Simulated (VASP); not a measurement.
# Se in VASP: notebook

Runs on Se. Level: PBEsol+D3(BJ). Tasks: single point.

Program: VASP 6.6.1. These are calculated values, not measurements. Logs are shortened: lines on timing, memory, paths and dates and some standing lists are left out, and cuts for length are marked.

## (1) The cell of the first run

The typed cell holds 1 atom: a = 2.387 Å, b = 2.387 Å, c = 2.387 Å, α = 109.47°, β = 109.47°, γ = 109.47°.

This isn't the form of Se at room conditions, which is trigonal, of chains.

## (2) Single point, PBEsol+D3(BJ)

Input file INCAR:

```
  PREC = Accurate
  ENCUT = 500
  EDIFF = 1E-6
  ISMEAR = 0
  SIGMA = 0.1
  LREAL = F
  LASPH = T
  NELM = 120
  ALGO = Normal
  ISIF = 2
  LWAVE = F
  LCHARG = T
  GGA = PS
  IVDW = 12
  LELF = T
  LVHAR = T
  NBANDS = 9
  GGA_COMPAT = F
```

Input file KPOINTS:

```
regular mesh
0
Gamma
  21 21 21
```

Input file POSCAR:

```
Se
1.0
    1.9488198116      1.1251516428      0.7957694192
   -1.9488198116      1.1251516428      0.7957694192
    0.0000000000     -2.2503032857      0.7957694191
Se
1
Direct
    0.0000000000      0.0000000000      0.0000000000
```

Potentials or basis: VASP PAW PBE potentials, release 64 (Se).

The run is started by

```console
cat potpaw_PBE.64/Se/POTCAR > POTCAR
mpirun -np 1 vasp_std > vasp.out
```

OUTCAR:

```text
PREC = Accurate
   ENCUT = 500
   EDIFF = 1E-6
   ISMEAR = 0
   LREAL = F
   LASPH = T
   NELM = 120
   ISIF = 2
   GGA = PS
   IVDW = 12
 IVDW          = 12

 ion  position               nearest neighbor table
   1  0.000  0.000  0.000-

  LATTYP: Found a trigonal (rhomboedric) cell.
 ALAT       =     2.3868627623
 COS(alpha) =    -0.3332711126

  Lattice vectors:

 A1 = (   1.9488198116,   1.1251516428,   0.7957694192)
 A2 = (  -1.9488198116,   1.1251516428,   0.7957694192)
 A3 = (   0.0000000000,  -2.2503032857,   0.7957694191)

Analysis of symmetry for initial positions (statically):
=====================================================================
 Subroutine PRICEL returns:
 Original cell was already a primitive cell.

 Routine SETGRP: Setting up the symmetry group for a
 trigonal (rhombohedral) supercell.

 Subroutine GETGRP returns: Found 12 space group operations
 (whereof 12 operations were pure point group operations)
 out of a pool of 12 trial point group operations.

The static configuration has the point symmetry D_3d.

Analysis of symmetry for dynamics (positions and initial velocities):
=====================================================================
 Subroutine PRICEL returns:
 Original cell was already a primitive cell.

 Routine SETGRP: Setting up the symmetry group for a
 trigonal (rhombohedral) supercell.

 Subroutine GETGRP returns: Found 12 space group operations
 (whereof 12 operations were pure point group operations)
 out of a pool of 12 trial point group operations.

The dynamic configuration has the point symmetry D_3d.

 Subroutine INISYM returns: Found 12 space group operations
 (whereof 12 operations are pure point group operations),
 and found     1 'primitive' translations

----------------------------------------------------------------------------------------

                                     Primitive cell

  volume of cell :      10.4694

  direct lattice vectors                    reciprocal lattice vectors
     1.948819812  1.125151643  0.795769419     0.256565536  0.148128181  0.418881808
    -1.948819812  1.125151643  0.795769419    -0.256565536  0.148128181  0.418881808
     0.000000000 -2.250303286  0.795769419     0.000000000 -0.296256363  0.418881808

  length of vectors
     2.386862762  2.386862762  2.386862762     0.513059258  0.513059258  0.513059258

  position of ions in fractional coordinates (direct lattice)
     0.000000000  0.000000000  0.000000000

  ion indices of the primitive-cell ions
   primitive index   ion index
                 1           1

----------------------------------------------------------------------------------------

 KPOINTS: regular mesh

Automatic generation of k-mesh.
 Grid dimensions read from file:
 generate k-points for:   21   21   21

 Generating k-lattice:

  Cartesian coordinates                     Fractional coordinates (reciprocal lattice)
     0.012217406  0.007053723  0.019946753     0.047619048  0.000000000  0.000000000
    -0.012217406  0.007053723  0.019946753     0.000000000  0.047619048  0.000000000
     0.000000000 -0.014107446  0.019946753     0.000000000  0.000000000  0.047619048

  Length of vectors
     0.024431393  0.024431393  0.024431393

  Shift w.r.t. Gamma in fractional coordinates (k-lattice)
     0.000000000  0.000000000  0.000000000

 Subroutine IBZKPT returns following result:
 ===========================================

 Found    891 irreducible k-points:

 Following reciprocal coordinates:
            Coordinates               Weight
  0.000000  0.000000  0.000000      1.000000
  0.047619  0.000000  0.000000      6.000000
  0.095238 -0.000000  0.000000      6.000000
  0.142857  0.000000  0.000000      6.000000
  0.190476 -0.000000  0.000000      6.000000
  0.238095  0.000000  0.000000      6.000000
[... 16 lines left out ...]
 -0.428571  0.047619 -0.000000     12.000000
 -0.380952  0.047619 -0.000000     12.000000
 [... further k-points ...]
   k-points           NKPTS =    891   k-points in BZ     NKDIM =    891   number of bands    NBANDS=      9
   number of dos      NEDOS =    301   number of ions     NIONS =      1
   total plane-waves  NPLWV =   5832
   dimension x,y,z NGX =    18 NGY =   18 NGZ =   18
   dimension x,y,z NGXF=    36 NGYF=   36 NGZF=   36
   ions per type =               1
   NGX,Y,Z   is equivalent  to a cutoff of  12.54, 12.54, 12.54 a.u.
   NGXF,Y,Z  is equivalent  to a cutoff of  25.07, 25.07, 25.07 a.u.
 SYSTEM =  unknown system
   PREC   = accura    normal or accurate (medium, high low for compatibility)
   ISTART =      0    job   : 0-new  1-cont  2-samecut
   ICHARG =      2    charge: 1-file 2-atom 10-const
   ISPIN  =      1    spin polarized calculation?
   LNONCOLLINEAR =      F non collinear calculations
   LSORBIT =      F    spin-orbit coupling
   LASPH  =      T    aspherical Exc in radial PAW
   ENCUT  =  500.0 eV  36.75 Ry    6.06 a.u.   4.35  4.35  4.35*2*pi/ulx,y,z
   NELM   =    120;   NELMIN=  2; NELMDL= -5     # of ELM steps
   EDIFF  = 0.1E-05   stopping-criterion for ELM
   LREAL  =      F    real-space projection
   EDIFFG = 0.1E-04   stopping-criterion for IOM
   NSW    =      0    number of steps for IOM
   IBRION =     -1    ionic relax: 0-MD 1-quasi-New 2-CG
   NFREE  =      0    steps in history (QN), initial steepest desc. (CG)
   ISIF   =      2    stress and relaxation
   ISYM   =      2    0-nonsym 1-usesym 2-fastsym
   POTIM  = 0.5000    time-step for ionic-motion
   TEBEG  =    0.0;   TEEND  =   0.0 temperature during run
   PSTRESS=    0.0 pullay stress
   NELECT =       6.0000    total number of electrons
   NUPDOWN=      -1.0000    fix difference up-down
   EMIN   =  10.00;   EMAX   =-10.00  energy-range for DOS
   EFERMI =   0.00;   METHOD = LEGACY
   ISMEAR =     0;   SIGMA  =   0.10  broadening in eV -4-tet -1-fermi 0-gaus
   EFERMI_NEDOS =   21; number of points for ismear=-14 and -15
   IALGO  =     38    algorithm
   IMIX   =      4    mixing-type and parameters
     AMIX     =   0.40;   BMIX     =  1.00
     AMIX_MAG =   1.60;   BMIX_MAG =  1.00
  volume/ion in A,a.u.               =      10.47        70.65
  Fermi-wavevector in a.u.,A,eV,Ry     =   1.359831  2.569707 25.159070  1.849139
  Thomas-Fermi vector in A             =   2.486545
   LORBIT       =      0    0 simple, 1 ext, 2 COOP (PROOUT), +10 PAW based schemes
   GGA     = PS    functional components
   LHFCALC =     F    Hartree Fock is set to
   AEXX    =    0.0000 exact exchange contribution
   IVDW    =    12    specifies the selected vdW correction
   LEPSILON=     F    determine dielectric tensor
   LRPA    =     F    only Hartree local field effects (RPA)
 non-spin polarized calculation
 Gauss-broadening in eV      SIGMA  =   0.10
  energy-cutoff  :      500.00
  volume of cell :       10.47
 maximum number of plane-waves:       276
 NGX is ok and might be reduce to    18

 number of electron       6.0000000 magnetization

 Free energy of the ion-electron system (eV)
  ---------------------------------------------------
  ext. energy  EPLUGINS =         0.00000000
  ---------------------------------------------------
  free energy    TOTEN  =        -0.16891368 eV

  energy without entropy =       -0.16743972  energy(sigma->0) =       -0.16817670

 E-fermi :  16.5053     XC(G=0): -13.9099

 val. band max:       16.4919345088   @ k =   0.4762   0.0476   0.0000
 cond. band min:      16.5325894325   @ k =  -0.4286   0.4286   0.4286
 fundamental gap:      0.0406549237
 Fermi energy:        16.5053114954

 k-point     1 :       0.0000    0.0000    0.0000
  band No.  band energies     occupation
      1      -8.6299      2.00000
      2      24.6480      0.00000
      3      24.6547      0.00000
      4      24.6547      0.00000
      5      30.6809      0.00000
      6      30.6809      0.00000
      7      30.6848      0.00000
      8      34.4797      0.00000
      9      34.4797      0.00000

 k-point     2 :       0.0476    0.0000    0.0000
  band No.  band energies     occupation
      1      -8.5401      2.00000
      2      23.8596      0.00000
      3      24.1937      0.00000
      4      24.5473      0.00000
      5      30.1306      0.00000
      6      30.5153      0.00000
      7      31.2871      0.00000
      8      33.0565      0.00000
      9      33.5678      0.00000

 k-point     3 :       0.0952   -0.0000    0.0000
  band No.  band energies     occupation
      1      -8.2706      2.00000
      2      21.9051      0.00000
      3      23.1631      0.00000
      4      24.2335      0.00000
      5      29.0412      0.00000
      6      29.6716      0.00000
      7      32.7528      0.00000
      8      32.9220      0.00000
      9      32.9443      0.00000

 k-point     4 :       0.1429    0.0000    0.0000
  band No.  band energies     occupation
      1      -7.8215      2.00000
      2      19.4134      0.00000
      3      21.9814      0.00000
      4      23.7478      0.00000
      5      27.9012      0.00000
      6      28.6016      0.00000
      7      32.6881      0.00000
      8      33.5034      0.00000
      9      34.6619      0.00000
[... 205 lines left out ...]
 k-point    22 :      -0.4762    0.0476    0.0000
  band No.  band energies     occupation
      1      -0.6157      2.00000
      2       3.6005      2.00000
      3      16.5865      0.25072
      4      19.8737      0.00000
      5      24.3366      0.00000
      6      25.5533      0.00000
      7      37.4284      0.00000
      8      40.8623      0.00000
      9      41.4408      0.00000

 k-point    23 :      -0.4286    0.0476   -0.0000
  band No.  band energies     occupation
      1      -2.1262      2.00000
      2       5.6187      2.00000
      3      16.8689      0.00000
      4      20.0968      0.00000
      5      24.5608      0.00000
      6      25.7535      0.00000
      7      36.0637      0.00000
      8      39.8652      0.00000
      9      42.7840      0.00000

 k-point    24 :      -0.3810    0.0476   -0.0000
  band No.  band energies     occupation
      1      -3.5303      2.00000
      2       7.8626      2.00000
      3      17.3364      0.00000
      4      20.4613      0.00000
      5      24.9329      0.00000
      6      26.0840      0.00000
      7      34.8338      0.00000
      8      38.5932      0.00000
      9      44.3220      0.00000

 [... further k-points ...]

------------------------ aborting loop because EDIFF is reached ----------------------------------------

 Edisp (eV)   -0.73078

 E8    (eV) :    -0.4624

  FORCE on cell =-STRESS in cart. coord.  units (eV):
  Direction    XX          YY          ZZ          XY          YZ          ZX
  --------------------------------------------------------------------------------------
  -------------------------------------------------------------------------------------
  Total      12.50790    12.50790    12.50238    -0.00000    -0.00000    -0.00000
  in kB    1914.14059  1914.14059  1913.29535    -0.00000    -0.00000    -0.00000
  external pressure =     1913.86 kB  Pullay stress =        0.00 kB

 VOLUME and BASIS-vectors are now :
 -----------------------------------------------------------------------------
  energy-cutoff  :      500.00
  volume of cell :       10.47
      direct lattice vectors                 reciprocal lattice vectors
     1.948819812  1.125151643  0.795769419     0.256565536  0.148128181  0.418881808
    -1.948819812  1.125151643  0.795769419    -0.256565536  0.148128181  0.418881808
     0.000000000 -2.250303286  0.795769419     0.000000000 -0.296256363  0.418881808

 POSITION                                       TOTAL-FORCE (eV/Angst)
 -----------------------------------------------------------------------------------
      0.00000      0.00000      0.00000         0.000000      0.000000      0.000000
 -----------------------------------------------------------------------------------
    total drift:                               -0.000000     -0.000000      0.000000

  FREE ENERGIE OF THE ION-ELECTRON SYSTEM (eV)
  ---------------------------------------------------
  free  energy   TOTEN  =        -0.8996983929 eV

  energy  without entropy=       -0.8982244370  energy(sigma->0) =       -0.89896141
```

Run time: 1.8 min. Hardware: 1 thread of Intel Xeon (Emerald Rapids), shared host; peak memory 0.19 GiB.

What came out:

| Quantity | Value |
| --- | --- |
| Free energy | -0.8997 eV |
| Pressure | 191.4 GPa |
| Band gap on the k mesh | zero (bands 3 and 4 overlap by 16.73 eV) |
| Dispersion energy per atom | -0.731 eV |

Caveat: the cell stands under pressure; the PAW data sets were made with another functional, which shifts forces and pressure a little.

(Continued in part 2 of 2.)

The gap in the log of VASP goes by the Fermi energy; the results here count the filled bands.